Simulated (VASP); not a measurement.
# Cr (Cmcm) in VASP: single point with PBE

Aim: the single point of Cr with PBE.

Everything below comes from runs of VASP 6.6.1. Logs are shortened: lines on timing, memory, paths and dates and some standing lists are left out, and cuts for length are marked.

### 1 The cell of the first run

It takes space group Cmcm (No. 63, orthorhombic). Conventional cell: a = 4.031 Å, b = 2.850 Å, c = 4.031 Å, α = 90.00°, β = 90.00°, γ = 90.00°. Within 3.2 Å of Cr (site symmetry m2m) lie 14 Cr at 2.43 to 2.85 Å.

### 2 Single point, PBE

INCAR reads:

```
ALGO = Normal
EDIFF = 1E-6
ENCUT = 500
GGA = PE
GGA_COMPAT = False
ISIF = 2
ISMEAR = -1
LASPH = True
LCHARG = True
LELF = True
LREAL = False
LVHAR = True
LWAVE = False
NBANDS = 19
NELM = 120
PREC = Accurate
SIGMA = 0.1
```

KPOINTS reads:

```
k-points
0
Gamma
  8 8 4
```

POSCAR reads:

```
Cr
1.0
   -1.4250000000      1.4250000000      1.4250000000
    1.4250000000     -1.4250000000      1.4250000000
    2.8500000000      2.8500000000     -2.8500000000
Cr
2
Direct
   -0.0122807018     -0.0122807018     -0.2500000000
    0.0122807018      0.0122807018      0.2500000000
```

Potentials or basis: VASP PAW PBE potentials, release 64 (Cr_pv).

Launch:

```bash
cat potpaw_PBE.64/Cr_pv/POTCAR > POTCAR
mpirun -np 1 vasp_std > vasp.out
```

OUTCAR:

```text
EDIFF = 1E-6
   ENCUT = 500
   GGA = PE
   ISIF = 2
   ISMEAR = -1
   LASPH = True
   LREAL = False
   NELM = 120
   PREC = Accurate

 ion  position               nearest neighbor table
   1  0.988  0.988  0.750-   2 2.43   2 2.43   2 2.51   2 2.51   2 2.85   2 2.85   2 2.85   2 2.85

   2  0.012  0.012  0.250-   1 2.43   1 2.43   1 2.51   1 2.51   1 2.85   1 2.85   1 2.85   1 2.85

  LATTYP: Found a base centered orthorhombic cell.
 ALAT       =     2.8500000000
 B/A-ratio  =     1.4142135624
 C/A-ratio  =     1.4142135624

  Lattice vectors:

 A1 = (  -1.4250000000,   1.4250000000,   1.4250000000)
 A2 = (   1.4250000000,  -1.4250000000,   1.4250000000)
 A3 = (   2.8500000000,   2.8500000000,   0.0000000000)

Analysis of symmetry for initial positions (statically):
=====================================================================
 Subroutine PRICEL returns:
 Original cell was already a primitive cell.

 Routine SETGRP: Setting up the symmetry group for a
 base centered orthorhombic supercell.

 Subroutine GETGRP returns: Found  8 space group operations
 (whereof  4 operations were pure point group operations)
 out of a pool of  8 trial point group operations.

The static configuration has the point symmetry C_2h.
 The point group associated with its full space group is D_2h.

Analysis of symmetry for dynamics (positions and initial velocities):
=====================================================================
 Subroutine PRICEL returns:
 Original cell was already a primitive cell.

 Routine SETGRP: Setting up the symmetry group for a
 base centered orthorhombic supercell.

 Subroutine GETGRP returns: Found  8 space group operations
 (whereof  4 operations were pure point group operations)
 out of a pool of  8 trial point group operations.

The dynamic configuration has the point symmetry C_2h.
 The point group associated with its full space group is D_2h.

 Subroutine INISYM returns: Found  8 space group operations
 (whereof  4 operations are pure point group operations),
 and found     1 'primitive' translations

----------------------------------------------------------------------------------------

                                     Primitive cell

  volume of cell :      23.1491

  direct lattice vectors                    reciprocal lattice vectors
    -1.425000000  1.425000000  1.425000000     0.000000000  0.350877193  0.350877193
[... 78 lines left out ...]
   ISTART =      0    job   : 0-new  1-cont  2-samecut
   ICHARG =      2    charge: 1-file 2-atom 10-const
   ISPIN  =      1    spin polarized calculation?
   LNONCOLLINEAR =      F non collinear calculations
   LSORBIT =      F    spin-orbit coupling
   LASPH  =      T    aspherical Exc in radial PAW
   ENCUT  =  500.0 eV  36.75 Ry    6.06 a.u.   4.50  4.50  9.00*2*pi/ulx,y,z
   NELM   =    120;   NELMIN=  2; NELMDL= -5     # of ELM steps
   EDIFF  = 0.1E-05   stopping-criterion for ELM
   LREAL  =      F    real-space projection
   EDIFFG = 0.1E-04   stopping-criterion for IOM
   NSW    =      0    number of steps for IOM
   IBRION =     -1    ionic relax: 0-MD 1-quasi-New 2-CG
   NFREE  =      0    steps in history (QN), initial steepest desc. (CG)
   ISIF   =      2    stress and relaxation
   ISYM   =      2    0-nonsym 1-usesym 2-fastsym
   POTIM  = 0.5000    time-step for ionic-motion
   TEBEG  =    0.0;   TEEND  =   0.0 temperature during run
   PSTRESS=    0.0 pullay stress
   NELECT =      24.0000    total number of electrons
   NUPDOWN=      -1.0000    fix difference up-down
   EMIN   =  10.00;   EMAX   =-10.00  energy-range for DOS
   EFERMI =   0.00;   METHOD = LEGACY
   ISMEAR =    -1;   SIGMA  =   0.10  broadening in eV -4-tet -1-fermi 0-gaus
   EFERMI_NEDOS =   21; number of points for ismear=-14 and -15
   IALGO  =     38    algorithm
   IMIX   =      4    mixing-type and parameters
     AMIX     =   0.40;   BMIX     =  1.00
     AMIX_MAG =   1.60;   BMIX_MAG =  1.00
  volume/ion in A,a.u.               =      11.57        78.11
  Fermi-wavevector in a.u.,A,eV,Ry     =   1.656916  3.131116 37.353017  2.745369
  Thomas-Fermi vector in A             =   2.744758
   LORBIT       =      0    0 simple, 1 ext, 2 COOP (PROOUT), +10 PAW based schemes
   GGA     = PE    functional components
   LHFCALC =     F    Hartree Fock is set to
   AEXX    =    0.0000 exact exchange contribution
   IVDW    =     0    specifies the selected vdW correction
   LEPSILON=     F    determine dielectric tensor
   LRPA    =     F    only Hartree local field effects (RPA)
 non-spin polarized calculation
  energy-cutoff  :      500.00
  volume of cell :       23.15
 maximum number of plane-waves:       609
   NGX =  9   NGY =  9   NGZ = 17

 number of electron      24.0000006 magnetization

 Free energy of the ion-electron system (eV)
  ---------------------------------------------------
  ext. energy  EPLUGINS =         0.00000000
  ---------------------------------------------------
  free energy    TOTEN  =       -19.03486566 eV

  energy without entropy =      -18.99315833  energy(sigma->0) =      -19.01401199

 E-fermi :  10.8018     XC(G=0): -13.6635

 val. band max:       10.6467637240   @ k =   0.0000   0.0000   0.2500
 cond. band min:      10.9143628705   @ k =  -0.2500   0.2500   0.2500
 fundamental gap:      0.2675991465
 Fermi energy:        10.8018218177

 k-point     1 :       0.0000    0.0000    0.0000
  band No.  band energies     occupation
      1     -32.7166      2.00000
      2     -32.0914      2.00000
      3     -31.8121      2.00000
      4     -31.8080      2.00000
      5     -31.8072      2.00000
      6     -31.7980      2.00000
[... 505 lines left out ...]
      6     -31.8521      2.00000
[... 11 lines left out ...]
     18      13.0570      0.00000
     19      18.0200      0.00000

 [... further k-points ...]
[... 5 lines left out ...]
  --------------------------------------------------------------------------------------
  -------------------------------------------------------------------------------------
  Total       -0.0570189     -0.0570189     -0.0439548     -0.0037225     -0.0000000      0.0000000
  in kB       -3.9463402     -3.9463402     -3.0421608     -0.2576360     -0.0000000      0.0000000
  external PRESSURE =      -3.6449471 kB  Pullay stress =       0.0000000 kB

 VOLUME and BASIS-vectors are now :
 -----------------------------------------------------------------------------
  energy-cutoff  :      500.00
  volume of cell :       23.15
      direct lattice vectors                 reciprocal lattice vectors
    -1.425000000  1.425000000  1.425000000     0.000000000  0.350877193  0.350877193
     1.425000000 -1.425000000  1.425000000     0.350877193  0.000000000  0.350877193
     2.850000000  2.850000000 -2.850000000     0.175438596  0.175438596  0.000000000

 POSITION                                       TOTAL-FORCE (eV/Angst)
 -----------------------------------------------------------------------------------
      2.13750      2.13750      0.67750        -0.000000     -0.000000      0.186285
      0.71250      0.71250     -0.67750         0.000000      0.000000     -0.186285
 -----------------------------------------------------------------------------------
    total drift:                               -0.000000      0.000000     -0.000000

  FREE ENERGIE OF THE ION-ELECTRON SYSTEM (eV)
  ---------------------------------------------------
  free  energy   TOTEN  =       -19.0348656625 eV

  energy  without entropy=      -18.9931583257  energy(sigma->0) =      -19.01401199
```

Run time: 29 s. Hardware: 1 thread of AMD EPYC 7R13, shared host; peak memory 0.11 GiB.

Results:

| Property | Result |
| --- | --- |
| Free energy | -19.0349 eV |
| Pressure | -0.4 GPa |
| Largest force | 0.186 eV/Å |
| Band gap on the k mesh | zero (band 12 reaches 12.05 eV, above the bottom of band 13 at 10.46 eV) |

Forces in eV/Å, atoms in the order of the input:
```
Cr   0.000  0.000  0.186
Cr   0.000  0.000 -0.186
```

Levels at points of the mesh, in eV from the Fermi level:
```csv
k point,band 9,band 10,band 11,band 12,band 13,band 14,band 15,band 16
"(0.00, 0.00, 0.00)",-2.31,-0.79,-0.79,-0.77,1.25,1.26,1.26,1.28
"(0.50, 0.00, 0.00)",-2.33,-2.33,1.21,1.21,1.28,1.28,1.62,1.62
"(0.50, 0.50, 0.00)",-4.15,-2.30,1.23,1.25,1.61,2.53,2.56,2.57
"(0.00, 0.00, 0.50)",-1.60,-1.60,-1.11,-1.11,0.87,0.87,0.97,0.97
"(0.50, 0.00, 0.50)",-2.41,-2.09,-1.52,-1.47,1.01,1.10,1.67,1.81
"(0.50, 0.50, 0.50)",-2.65,-2.65,-0.42,-0.42,0.58,0.58,2.75,2.75
```

Caveat: the k points lie up to 0.39 Å⁻¹ apart; the run has no spin polarisation. Spin polarisation is off, so any magnetic state and its effect on volume and gap are missing.
